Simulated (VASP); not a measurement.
Set up this calculation in VASP 6.6.1, as the native input.

| Item | Value |
| --- | --- |
| Task | single point |
| Functional | PBE |
| Potentials or basis | VASP PAW PBE potentials, release 64 (Na_pv, Ta_pv, O) |
| Cutoff | 520 eV |
| k mesh | 1 × 1 × 1 |
| Occupations | fermi-dirac, width 0.05 eV |
| Spin | no spin polarisation |
| Dipole correction | no |
| Further INCAR settings | LREAL = Auto; ALGO = Normal; EDIFF = 1e-06; NBANDS = 166 |

The structure of Na7Ta8O24 (a cell with a defect) lies in POSCAR:

```
Na7Ta8O24
1.0
    0.0000000000      8.0102090000      5.6441830000
    5.7149840000      0.0000000000      5.6441830000
    5.7149840000      8.0102090000      0.0000000000
Na Ta O
7 8 24
Direct
    0.7944683176      0.2035680678      0.3516565837
    0.5464325186      0.3800257482      0.1190307671
    0.0990425941      0.3745423340      0.5928619492
    0.3460620450      0.0978994637      0.8841680277
    0.3904790727      0.6374464924      0.8596880577
    0.0944601049      0.8890657659      0.6077188270
    0.8817669333      0.6425989492      0.3317344872
   -0.0252338628      0.0048943381     -0.0077989831
    0.2381917446      0.7404618532      0.2375636320
   -0.0446765000      0.5123615485     -0.0128500888
    0.2341496024      0.2674819003      0.1895097553
    0.4455206962      0.5082222990      0.5201095389
    0.7593395427      0.2473074778      0.6968771428
    0.4647411189      0.0039183842      0.4936858086
    0.7422818265      0.7602562733      0.7280418567
    0.0730756804      0.8976936940      0.1316880155
    0.3380058312      0.5817552750      0.3697784476
    0.3309969959      0.1883164282      0.3510201649
    0.1055243148      0.3192492972      0.0817492008
    0.8894492265      0.3192642401     -0.0203832633
    0.2095534837      0.5224745175      0.1949553125
    0.6736333350      1.0820857833      0.2470168004
    0.9628602794      0.2645981499      0.4345814103
    0.4285007685      0.2758704399      0.5473164667
    0.2999481052     -0.0059817330      0.1704266379
    0.7243720907      0.5485313570      0.2486362291
    0.4597339724      0.3099434105     -0.0622786751
    0.6047076103      0.4373564050      0.5832763737
    0.8847743516      0.0830185070      0.7931344271
    0.8984319765      0.6742137014      0.7930345009
    0.6211881032      0.8789050015      0.5538374174
    0.4216786923      0.8088271223      0.4759008840
    0.7218442002      1.0200553803      0.6778321378
    0.2047847031      0.5706153858      0.7661512613
    0.4901365990      0.7358867245      0.9399009943
   -0.0956410006      0.7988782982      1.0108730502
    0.7550938376      0.4917650966      0.7086757095
    0.2126506570      0.0293152750      0.7685347278
   -0.0128269287      0.7498335070      0.4384462852
```

One way to write it, as run:

INCAR

```
SYSTEM = Na7Ta8O24
PREC = Accurate ; ENCUT = 520
EDIFF = 1E-6 ; ISMEAR = -1
SIGMA = 0.05 ; LREAL = Auto
LASPH = .TRUE. ; NELM = 120
ALGO = Normal ; ISIF = 2
LWAVE = .FALSE. ; LCHARG = .FALSE.
GGA = PE ; NBANDS = 166
GGA_COMPAT = .FALSE.
```

KPOINTS

```
Automatic mesh
0
G
  1 1 1
  0 0 0
```

Potentials or basis: VASP PAW PBE potentials, release 64 (Na_pv, Ta_pv, O).

Command:

```sh
$ cat potpaw_PBE.64/Na_pv/POTCAR potpaw_PBE.64/Ta_pv/POTCAR potpaw_PBE.64/O/POTCAR > POTCAR
$ mpirun -np 1 vasp_gam > vasp.out
```

It gave:

```
Pressure               : -5.1 GPa
Largest force          : 3.397 eV/Å
Band gap on the k mesh : zero (an odd number of electrons rules out a gap without spin polarisation)
```

Caveat: the k points lie up to 0.88 Å⁻¹ apart, too coarse for converged energies and pressures of a metal; the atoms stand as in a frame of molecular dynamics; spin-orbit coupling is left out, which moves the levels of the heavy elements; an odd number of electrons without spin polarisation forces a metal; a magnetic or distorted state may lie lower.

Run time: 7.7 min on 1 thread of Intel Xeon 8481C, on a shared host, peak memory 0.76 GiB.
